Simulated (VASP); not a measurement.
A run of VASP 6.6.1 is set up as follows.

Contents of POSCAR:

```
Cu2O
1.0
    4.2293227159      0.0000000000      0.0000000000
    0.0000000000      4.2293227159      0.0000000000
    0.0000000000      0.0000000000      4.2293227159
Cu O
4 2
Direct
    0.2500000000      0.2500000000      0.7500000000
    0.7500000000      0.2500000000      0.2500000000
    0.2500000000      0.7500000000      0.2500000000
    0.7500000000      0.7500000000      0.7500000000
    0.5000000000      0.5000000000      0.5000000000
    0.0000000000      0.0000000000      0.0000000000
```

Contents of INCAR.step1:

```
SYSTEM = Cu2O
PREC     = Accurate       ! precision mode
ENCUT    = 900            ! plane-wave cutoff, eV
ISMEAR   = -1             ! smearing method
SIGMA    = 0.03           ! smearing width, eV
LREAL    = .False.        ! projectors in reciprocal space
LASPH    = .True.         ! aspherical terms in the spheres
NELM     = 120            ! most SCF steps
NBANDS   = 53             ! bands
GGA      = PE             ! functional
ALGO     = Normal         ! electronic algorithm
EDIFF    = 1E-5           ! SCF threshold, eV
LWAVE    = .True.         ! write WAVECAR
LCHARG   = .False.        ! write CHGCAR
GGA_COMPAT= .False.
```

Contents of INCAR.step2:

```
SYSTEM = Cu2O
PREC     = Accurate       ! precision mode
ENCUT    = 900            ! plane-wave cutoff, eV
EDIFF    = 1E-6           ! SCF threshold, eV
ISMEAR   = -1             ! smearing method
SIGMA    = 0.03           ! smearing width, eV
LREAL    = .False.        ! projectors in reciprocal space
LASPH    = .True.         ! aspherical terms in the spheres
NELM     = 120            ! most SCF steps
ALGO     = Normal         ! electronic algorithm
ISIF     = 2              ! what is computed and relaxed
LWAVE    = .False.        ! write WAVECAR
LCHARG   = .False.        ! write CHGCAR
METAGGA  = R2SCAN         ! meta-GGA
LMIXTAU  = .True.       
LUSE_VDW = .True.       
IVDW_NL  = 2            
BPARAM   = 11.95        
CPARAM   = 0.0093       
NBANDS   = 53             ! bands
ISTART   = 1            
GGA_COMPAT= .False.
```

Contents of KPOINTS:

```
regular mesh
0
Gamma
  6 6 6
  0 0 0
```

Potentials or basis: VASP PAW PBE potentials, release 64 (Cu_sv_GW, O).

The run is started by

```bash
$ cat potpaw_PBE.64/Cu_sv_GW/POTCAR potpaw_PBE.64/O/POTCAR > POTCAR
$ cp INCAR.step1 INCAR
$ mpirun -np 1 vasp_std > vasp.out
$ cp INCAR.step2 INCAR
$ mpirun -np 1 vasp_std > vasp.out
```

**Question.** What does it give for the band gap on the k mesh?

**Answer.** 0.81 eV.

**Question.** What does it give for the pressure?

**Answer.** -0.4 GPa.

Caveat: the PAW data sets were made with another functional, which shifts forces and pressure a little. A k mesh can miss the band edges.

Run time: the VASP run behind this (6 atoms in its input) took 17 min on one MPI rank of Intel Xeon Platinum 8375C (Ice Lake). The host was shared, so the time is rough.
